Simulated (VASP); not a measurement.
# MnF2 (P4_2/mnm) in VASP: single point with r2SCAN

Aim: the single point of MnF2 with r2SCAN.

Program: VASP 6.6.1. These are calculated values, not measurements. Logs are shortened: lines on timing, memory, paths and dates and some standing lists are left out, and cuts for length are marked.

### 1 The cell of the first run

The structure is tetragonal, space group P4_2/mnm (No. 136). The conventional cell has a = 4.935 Å, b = 4.935 Å, c = 3.324 Å, α = 90.00°, β = 90.00°, γ = 90.00°. Within 2.8 Å of Mn (site symmetry mmm) lie 6 F at 2.13 to 2.14 Å. Within 2.8 Å of F (site symmetry m2m) lie 3 Mn at 2.13 to 2.14 Å and 1 F at 2.71 Å.

### 2 Single point, r2SCAN, collinear spin, ferromagnetic start (13.49 Å³/atom)

File POSCAR:

```
MnF2
1.0
    4.9347212689      0.0000000000      0.0000000000
    0.0000000000      4.9347212689      0.0000000000
    0.0000000000      0.0000000000      3.3236733499
Mn F
2 4
Direct
    0.0000000000      0.0000000000      0.0000000000
    0.5000000000      0.5000000000      0.5000000000
    0.3057129740      0.3057129740      0.0000000000
    0.1942870260      0.8057129740      0.5000000000
    0.6942870260      0.6942870260      0.0000000000
    0.8057129740      0.1942870260      0.5000000000
```

File INCAR.step1:

```
SYSTEM = MnF2
  PREC = Accurate
  ENCUT = 660
  ISMEAR = 0
  SIGMA = 0.02
  LREAL = .False.
  LASPH = .True.
  NELM = 200
  ISPIN = 2
  MAGMOM = 4.67 4.67 0 0 0 0
  LMAXMIX = 4
  NBANDS = 40
  GGA = PE
  ALGO = Normal
  EDIFF = 1E-5
  LWAVE = .True.
  LCHARG = .False.
  GGA_COMPAT = .False.
```

File INCAR.step2:

```
SYSTEM = MnF2
  PREC = Accurate
  ENCUT = 660
  EDIFF = 1E-6
  ISMEAR = 0
  SIGMA = 0.02
  LREAL = .False.
  LASPH = .True.
  NELM = 200
  ALGO = Normal
  ISIF = 2
  LWAVE = .False.
  LCHARG = .True.
  ISPIN = 2
  MAGMOM = 4.67 4.67 0 0 0 0
  LORBIT = 11
  LMAXMIX = 4
  METAGGA = R2SCAN
  LMIXTAU = .True.
  LELF = .True.
  LVHAR = .True.
  NBANDS = 40
  ISTART = 1
  GGA_COMPAT = .False.
```

File KPOINTS:

```
regular mesh
0
Gamma
  6 6 8
  0 0 0
```

Potentials or basis: VASP PAW PBE potentials, release 64 (Mn_pv, F).

Started as:

```bash
cat potpaw_PBE.64/Mn_pv/POTCAR potpaw_PBE.64/F/POTCAR > POTCAR
cp INCAR.step1 INCAR
mpirun -np 1 vasp_std > vasp.out
cp INCAR.step2 INCAR
mpirun -np 1 vasp_std > vasp.out
```

OUTCAR:

```text
SYSTEM = MnF2
   PREC = Accurate
   ENCUT = 660
   EDIFF = 1E-6
   ISMEAR = 0
   LREAL = .False.
   LASPH = .True.
   NELM = 200
   ISIF = 2
   ISPIN = 2
   LORBIT = 11
   METAGGA = R2SCAN
   ISTART = 1

 ion  position               nearest neighbor table
   1  0.000  0.000  0.000-   3 2.13   5 2.13   4 2.14   6 2.14   4 2.14   6 2.14
   2  0.500  0.500  0.500-   4 2.13   6 2.13   5 2.14   3 2.14   3 2.14   5 2.14
   3  0.306  0.306  0.000-   1 2.13   2 2.14   2 2.14
   4  0.194  0.806  0.500-   2 2.13   1 2.14   1 2.14
   5  0.694  0.694  0.000-   1 2.13   2 2.14   2 2.14
   6  0.806  0.194  0.500-   2 2.13   1 2.14   1 2.14

  LATTYP: Found a simple tetragonal cell.
 ALAT       =     4.9347212689
 C/A-ratio  =     0.6735280817

  Lattice vectors:

 A1 = (   4.9347212689,   0.0000000000,   0.0000000000)
 A2 = (   0.0000000000,   4.9347212689,   0.0000000000)
 A3 = (   0.0000000000,   0.0000000000,   3.3236733499)

Analysis of symmetry for initial positions (statically):
=====================================================================
 Subroutine PRICEL returns:
 Original cell was already a primitive cell.

 Routine SETGRP: Setting up the symmetry group for a
 simple tetragonal supercell.

 Subroutine GETGRP returns: Found 16 space group operations
 (whereof  8 operations were pure point group operations)
 out of a pool of 16 trial point group operations.

The static configuration has the point symmetry D_2h.
 The point group associated with its full space group is D_4h.

Analysis of symmetry for dynamics (positions and initial velocities):
=====================================================================
 Subroutine PRICEL returns:
 Original cell was already a primitive cell.

 Routine SETGRP: Setting up the symmetry group for a
 simple tetragonal supercell.

 Subroutine GETGRP returns: Found 16 space group operations
 (whereof  8 operations were pure point group operations)
 out of a pool of 16 trial point group operations.

The dynamic configuration has the point symmetry D_2h.
 The point group associated with its full space group is D_4h.

Analysis of structural, dynamic, and magnetic symmetry:
=====================================================================
 Subroutine PRICEL returns:
 Original cell was already a primitive cell.

 Routine SETGRP: Setting up the symmetry group for a
 simple tetragonal supercell.

 Subroutine GETGRP returns: Found 16 space group operations
 (whereof  8 operations were pure point group operations)
 out of a pool of 16 trial point group operations.

The overall configuration has the point symmetry D_2h.
 The point group associated with its full space group is D_4h.

 Subroutine INISYM returns: Found 16 space group operations
 (whereof  8 operations are pure point group operations),
 and found     1 'primitive' translations

----------------------------------------------------------------------------------------

                                     Primitive cell

  volume of cell :      80.9363

  direct lattice vectors                    reciprocal lattice vectors
     4.934721269  0.000000000  0.000000000     0.202645691  0.000000000  0.000000000
     0.000000000  4.934721269  0.000000000     0.000000000  0.202645691  0.000000000
     0.000000000  0.000000000  3.323673350     0.000000000  0.000000000  0.300871925

  length of vectors
     4.934721269  4.934721269  3.323673350     0.202645691  0.202645691  0.300871925

  position of ions in fractional coordinates (direct lattice)
     0.000000000  0.000000000  0.000000000
     0.500000000  0.500000000  0.500000000
     0.305712974  0.305712974  0.000000000
     0.194287026  0.805712974  0.500000000
     0.694287026  0.694287026  0.000000000
     0.805712974  0.194287026  0.500000000

  ion indices of the primitive-cell ions
   primitive index   ion index
                 1           1
                 2           2
                 3           3
                 4           4
                 5           5
                 6           6

----------------------------------------------------------------------------------------

 KPOINTS: regular mesh

Automatic generation of k-mesh.
 Grid dimensions read from file:
 generate k-points for:    6    6    8

 Generating k-lattice:

  Cartesian coordinates                     Fractional coordinates (reciprocal lattice)
     0.033774282  0.000000000  0.000000000     0.166666667  0.000000000  0.000000000
     0.000000000  0.033774282  0.000000000     0.000000000  0.166666667  0.000000000
     0.000000000  0.000000000  0.037608991     0.000000000  0.000000000  0.125000000

  Length of vectors
     0.033774282  0.033774282  0.037608991

  Shift w.r.t. Gamma in fractional coordinates (k-lattice)
     0.000000000  0.000000000  0.000000000

 Subroutine IBZKPT returns following result:
 ===========================================

 Found     50 irreducible k-points:

 Following reciprocal coordinates:
            Coordinates               Weight
  0.000000  0.000000  0.000000      1.000000
  0.166667  0.000000  0.000000      4.000000
  0.333333  0.000000  0.000000      4.000000
  0.500000  0.000000  0.000000      2.000000
  0.166667  0.166667  0.000000      4.000000
  0.333333  0.166667  0.000000      8.000000
[... 16 lines left out ...]
  0.333333  0.000000  0.250000      8.000000
  0.500000  0.000000  0.250000      4.000000
 [... further k-points ...]
   k-points           NKPTS =     50   k-points in BZ     NKDIM =     50   number of bands    NBANDS=     40
   number of dos      NEDOS =    301   number of ions     NIONS =      6
   total plane-waves  NPLWV =  49392
   dimension x,y,z NGX =    42 NGY =   42 NGZ =   28
   dimension x,y,z NGXF=    84 NGYF=   84 NGZF=   56
   ions per type =               2   4
   NGX,Y,Z   is equivalent  to a cutoff of  14.15, 14.15, 14.01 a.u.
   NGXF,Y,Z  is equivalent  to a cutoff of  28.30, 28.30, 28.01 a.u.
 SYSTEM =  MnF2
   PREC   = accura    normal or accurate (medium, high low for compatibility)
   ISTART =      1    job   : 0-new  1-cont  2-samecut
   ICHARG =      0    charge: 1-file 2-atom 10-const
   ISPIN  =      2    spin polarized calculation?
   LNONCOLLINEAR =      F non collinear calculations
   LSORBIT =      F    spin-orbit coupling
   LASPH  =      T    aspherical Exc in radial PAW
   ENCUT  =  660.0 eV  48.51 Ry    6.96 a.u.  10.34 10.34  6.96*2*pi/ulx,y,z
   NELM   =    200;   NELMIN=  2; NELMDL=  0     # of ELM steps
   EDIFF  = 0.1E-05   stopping-criterion for ELM
   LREAL  =      F    real-space projection
   EDIFFG = 0.1E-04   stopping-criterion for IOM
   NSW    =      0    number of steps for IOM
   IBRION =     -1    ionic relax: 0-MD 1-quasi-New 2-CG
   NFREE  =      0    steps in history (QN), initial steepest desc. (CG)
   ISIF   =      2    stress and relaxation
   ISYM   =      2    0-nonsym 1-usesym 2-fastsym
   POTIM  = 0.5000    time-step for ionic-motion
   TEBEG  =    0.0;   TEEND  =   0.0 temperature during run
   PSTRESS=    0.0 pullay stress
   NELECT =      54.0000    total number of electrons
   NUPDOWN=      -1.0000    fix difference up-down
   EMIN   =  10.00;   EMAX   =-10.00  energy-range for DOS
   EFERMI =   0.00;   METHOD = LEGACY
   ISMEAR =     0;   SIGMA  =   0.02  broadening in eV -4-tet -1-fermi 0-gaus
   EFERMI_NEDOS =   21; number of points for ismear=-14 and -15
   IALGO  =     38    algorithm
   IMIX   =      4    mixing-type and parameters
     AMIX     =   0.40;   BMIX     =  1.00
     AMIX_MAG =   1.60;   BMIX_MAG =  1.00
  volume/ion in A,a.u.               =      13.49        91.03
  Fermi-wavevector in a.u.,A,eV,Ry     =   1.430512  2.703276 27.842487  2.046365
  Thomas-Fermi vector in A             =   2.550349
   LORBIT       =     11    0 simple, 1 ext, 2 COOP (PROOUT), +10 PAW based schemes
   METAGGA = R2SCAN    functional components
   LHFCALC =     F    Hartree Fock is set to
   AEXX    =    0.0000 exact exchange contribution
   IVDW    =     0    specifies the selected vdW correction
   LEPSILON=     F    determine dielectric tensor
   LRPA    =     F    only Hartree local field effects (RPA)
 spin polarized calculation
 Gauss-broadening in eV      SIGMA  =   0.02
  energy-cutoff  :      660.00
  volume of cell :       80.94
 maximum number of plane-waves:      3140
 NGX is ok and might be reduce to    42

 number of electron      54.0000019 magnetization      10.0000012

 Free energy of the ion-electron system (eV)
  ---------------------------------------------------
  ext. energy  EPLUGINS =         0.00000000
  ---------------------------------------------------
  free energy    TOTEN  =       -59.37766235 eV

  energy without entropy =      -59.37766235  energy(sigma->0) =      -59.37766235

 E-fermi :   2.6397     XC(G=0): -10.1968

 val. band max:        2.3751831437   @ k =   0.0000   0.0000   0.0000
 cond. band min:       4.2475714990   @ k =   0.0000   0.0000   0.0000
 fundamental gap:      1.8723883552
 Fermi energy:         2.6396875690

 spin component 1

 k-point     1 :       0.0000    0.0000    0.0000
  band No.  band energies     occupation
      1     -49.5636      1.00000
      2     -49.5636      1.00000
      3     -49.5209      1.00000
      4     -49.5209      1.00000
      5     -49.5146      1.00000
      6     -49.5131      1.00000
[... 31 lines left out ...]
     38      14.3445      0.00000
     39      14.5652      0.00000

 k-point     2 :       0.1667    0.0000    0.0000
  band No.  band energies     occupation
      1     -49.5636      1.00000
      2     -49.5636      1.00000
      3     -49.5210      1.00000
      4     -49.5210      1.00000
      5     -49.5145      1.00000
      6     -49.5132      1.00000
[... 913 lines left out ...]
     38      13.3316      0.00000
     39      14.1616      0.00000

 k-point    24 :       0.5000    0.0000    0.2500
  band No.  band energies     occupation
      1     -49.5619      1.00000
      2     -49.5619      1.00000
      3     -49.5238      1.00000
      4     -49.5238      1.00000
      5     -49.5197      1.00000
      6     -49.5197      1.00000
[... 31 lines left out ...]
     38      13.1648      0.00000
     39      14.0336      0.00000

 [... further k-points ...]

 spin component 2

 k-point     1 :       0.0000    0.0000    0.0000
  band No.  band energies     occupation
      1     -43.0261      1.00000
      2     -43.0261      1.00000
      3     -42.9694      1.00000
      4     -42.9694      1.00000
      5     -42.9551      1.00000
      6     -42.9525      1.00000
[... 31 lines left out ...]
     38      15.6822      0.00000
     39      15.8339      0.00000

 k-point     2 :       0.1667    0.0000    0.0000
  band No.  band energies     occupation
      1     -43.0259      1.00000
      2     -43.0259      1.00000
      3     -42.9695      1.00000
      4     -42.9695      1.00000
      5     -42.9549      1.00000
      6     -42.9527      1.00000
[... 913 lines left out ...]
     38      14.6327      0.00000
     39      15.5429      0.00000

 k-point    24 :       0.5000    0.0000    0.2500
  band No.  band energies     occupation
      1     -43.0225      1.00000
      2     -43.0225      1.00000
      3     -42.9725      1.00000
      4     -42.9725      1.00000
      5     -42.9654      1.00000
      6     -42.9654      1.00000
[... 31 lines left out ...]
     38      14.4608      0.00000
     39      15.1704      0.00000

 [... further k-points ...]

 [bands above 39 left out]

------------------------ aborting loop because EDIFF is reached ----------------------------------------

  FORCE on cell =-STRESS in cart. coord.  units (eV):
  Direction    XX          YY          ZZ          XY          YZ          ZX
  --------------------------------------------------------------------------------------
  -------------------------------------------------------------------------------------
  Total       -1.4505324     -1.4505324     -1.3112120      0.0000000      0.0000000      0.0000000
  in kB      -28.7140486    -28.7140486    -25.9561284      0.0000000      0.0000000      0.0000000
  external PRESSURE =     -27.7947419 kB  Pullay stress =       0.0000000 kB

 VOLUME and BASIS-vectors are now :
 -----------------------------------------------------------------------------
  energy-cutoff  :      660.00
  volume of cell :       80.94
      direct lattice vectors                 reciprocal lattice vectors
     4.934721269  0.000000000  0.000000000     0.202645691  0.000000000  0.000000000
     0.000000000  4.934721269  0.000000000     0.000000000  0.202645691  0.000000000
     0.000000000  0.000000000  3.323673350     0.000000000  0.000000000  0.300871925

 POSITION                                       TOTAL-FORCE (eV/Angst)
 -----------------------------------------------------------------------------------
      0.00000      0.00000      0.00000         0.000000      0.000000      0.000000
      2.46736      2.46736      1.66184         0.000000      0.000000      0.000000
      1.50861      1.50861      0.00000        -0.011748     -0.011748     -0.000000
      0.95875      3.97597      1.66184         0.011748     -0.011748      0.000000
      3.42611      3.42611      0.00000         0.011748      0.011748      0.000000
      3.97597      0.95875      1.66184        -0.011748      0.011748      0.000000
 -----------------------------------------------------------------------------------
    total drift:                                0.000000     -0.000000     -0.000000

  FREE ENERGIE OF THE ION-ELECTRON SYSTEM (eV)
  ---------------------------------------------------
  free  energy   TOTEN  =       -59.3776623490 eV

  energy  without entropy=      -59.3776623490  energy(sigma->0) =      -59.37766235

 total charge

# of ion       s       p       d       tot
------------------------------------------
    1        0.155   6.127   4.928  11.211
    2        0.155   6.127   4.928  11.211
    3        1.732   4.396   0.000   6.128
    4        1.732   4.396   0.000   6.128
    5        1.732   4.396   0.000   6.128
    6        1.732   4.396   0.000   6.128
--------------------------------------------------
tot          7.238  29.840   9.856  46.934

 magnetization (x)

# of ion       s       p       d       tot
------------------------------------------
    1        0.021   0.018   4.602   4.641
    2        0.021   0.018   4.602   4.641
    3        0.009   0.067   0.000   0.076
    4        0.009   0.067   0.000   0.076
    5        0.009   0.067   0.000   0.076
    6        0.009   0.067   0.000   0.076
--------------------------------------------------
tot          0.076   0.305   9.204   9.584
```

Run time: 16 min. Hardware: 1 thread of Oxide Virtual Turin-like, shared host; peak memory 0.44 GiB.

What came out:

```
Free energy                                           : -59.3777 eV
Pressure                                              : -2.8 GPa
Largest force                                         : 0.017 eV/Å
Band gap on the k mesh                                : 1.87 eV
Net moment                                            : 10.00 μB per cell
Site moments                                          : Mn +4.64; F +0.08 μB
Valence electrons inside the program's atomic spheres : Mn 11.21; F 6.13
```

Forces in eV/Å, atoms in the order of the input:
```
Mn   0.000  0.000  0.000
Mn   0.000  0.000  0.000
F   -0.012 -0.012  0.000
F    0.012 -0.012  0.000
F    0.012  0.012  0.000
F   -0.012  0.012  0.000
```

Stress tensor (GPa, compression positive):
```
-2.87  0.00  0.00
 0.00 -2.87  0.00
 0.00  0.00 -2.60
```

Caveat: the PAW data sets were made with another functional, which shifts forces and pressure a little; the run started ferromagnetic, and an antiferromagnetic order may lie lower in energy. A k mesh can miss the band edges.
